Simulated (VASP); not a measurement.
# ZnSe: single point with r2SCAN

Crystal: ZnSe.

```
Zn Se
1.0
     4.01479    0.00000    0.00000
    -2.00739    3.47691    0.00011
     0.00000    2.31804    3.26664
Zn Se
1 1
Direct
  0.99981 0.99963 0.00056
  0.25019 0.50037 0.24944
```

* Program: VASP 6.6.1
* Task: single point
* Functional: r2SCAN
* Potentials or basis: VASP PAW PBE potentials, release 64 (Zn, Se)
* Cutoff: 550 eV
* k mesh: 9 × 9 × 8
* Occupations: gaussian, width 0.02 eV
* Spin: no spin polarisation
* Dipole correction: no
* Further INCAR settings: ALGO = Normal; EDIFF = 1e-06; NBANDS = 16

| Property | Result |
| --- | --- |
| Pressure | -0.1 GPa |
| Band gap on the k mesh | 1.85 eV |

Stress tensor (GPa, compression positive):
```
-0.22  0.00  0.00
 0.00 -0.22  0.00
 0.00  0.00  0.08
```

Levels at points of the mesh, in eV from the valence-band top:
| k point | band 7 | band 8 | band 9 | band 10 | band 11 | band 12 |
| --- | --- | --- | --- | --- | --- | --- |
| (0.00, 0.00, 0.00) | -0.02 | -0.02 | 0.00 | 1.85 | 6.29 | 6.29 |
| (0.00, 0.00, 0.50) | -5.30 | -0.91 | -0.91 | 3.01 | 6.83 | 6.83 |

Wall time 14 min on 1 thread of Oxide Virtual Turin-like Processor (shared host), peak memory 0.27 GiB.

Caveat: the PAW data sets were made with another functional, which shifts forces and pressure a little.
